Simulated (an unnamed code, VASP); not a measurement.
**One calculation of N, two programs**

The input INCAR:

```
SYSTEM = N
  ALGO = Normal
  EDIFF = 1E-6
  ENCUT = 520
  GGA = PS
  ISIF = 2
  ISMEAR = 0
  ISPIN = 2
  LASPH = .TRUE.
  LCHARG = .TRUE.
  LELF = .TRUE.
  LORBIT = 11
  LREAL = .FALSE.
  LVHAR = .TRUE.
  LWAVE = .FALSE.
  MAGMOM = 3.24 3.24 3.24 3.24
  NBANDS = 22
  NELM = 150
  PREC = Accurate
  SIGMA = 0.05
```

KPOINTS

```
k-points
0
G
  4 4 4
  0 0 0
```

POSCAR

```
N
1.0
    5.8493571874      0.0000000000     -0.0584935719
    0.0000000000      5.8493571874      0.0000000000
   -0.0584935719      0.0000000000      5.8493571874
N
4
Direct
    0.0000638858      0.0000638858      0.0000638858
    0.4999361142      0.9999361142      0.5000638858
    0.5000638858      0.4999361142      0.9999361142
    0.9999361142      0.5000638858      0.4999361142
```

Input for the unnamed code:

```yaml
crystal:
  lattice:
    - [5.8493571874, 0.0, -0.0584935719]
    - [0.0, 5.8493571874, 0.0]
    - [-0.0584935719, 0.0, 5.8493571874]
  atoms:
    - { symbol: "N", position: [6.38858e-05, 6.38858e-05, 6.38858e-05], spin: 3.24 }
    - { symbol: "N", position: [0.4999361142, 0.9999361142, 0.5000638858], spin: 3.24 }
    - { symbol: "N", position: [0.5000638858, 0.4999361142, 0.9999361142], spin: 3.24 }
    - { symbol: "N", position: [0.9999361142, 0.5000638858, 0.4999361142], spin: 3.24 }
basis:
  ecutwfc: 420
kpoints:
  mp_grid: { grid: [4, 4, 4] }
hamiltonian:
  xc: pbesol
scf:
  occupations: { method: gaussian, width: 0.05 }
output:
  forces: true
  stress: true
  eigenvalues: true
  populations: true
  write_density: true
  write_potential: true
  elf: true
  volumetric_format: npy
magnetization:
  spin_polarized: true
```

Change from the starting cell: strain -0.0200 x Voigt [0, 0, 0, 0, 1, 0], atoms carried along.

Alike in both runs: task single point; functional PBEsol; k mesh 4 × 4 × 4; occupations gaussian, width 0.05 eV; collinear spin.

```csv
,VASP,unnamed code
version,VASP 6.6.1,unnamed code
potentials or method,"VASP PAW PBE potentials, release 64 (N)","scalar-relativistic, plane waves, PAW"
plane-wave cutoff (eV),520,420
valence electrons in the cell,20,20
```

|  | VASP | unnamed code | unnamed code less VASP |
| --- | --- | --- | --- |
| gap on the k mesh at the Fermi level (eV) | 3.33 | 3.33 | -0.001 |
| least direct gap on the mesh (eV) | 3.39 | 3.39 | -0.001 |
| pressure (GPa) | 0.0 | 0.1 | +0.05 |
| net moment per atom (μB) | 3.00 | 3.00 | 0.000 |
| size of the moment on the site where the two differ most (μB) | 1.94 | 2.94 | +0.999 |

VASP's potentials were made for PBE, not for PBEsol. Site moments also hang on the region over which each program counts them. The unnamed code's warnings: xc potential rough in thin density.

Time and hardware:

|  | unnamed code | VASP |
| --- | --- | --- |
| wall time | 22 s | not given |
| run on | 1 thread | 1 core |
| processor | Arm Neoverse V2 | Intel Xeon 6975P-C (Granite Rapids) |
| launch command | `dft run input.yaml --threads 1 --pin off --max-ram 2560MiB --backend cpu --events-out ev --progress --plain --runs-dir out` | `mpirun -np 1 vasp_std > vasp.out` |

Each run was timed once on a host shared with other jobs, which can slow it. A time includes anything else that the run computed. The unnamed code was a development build.
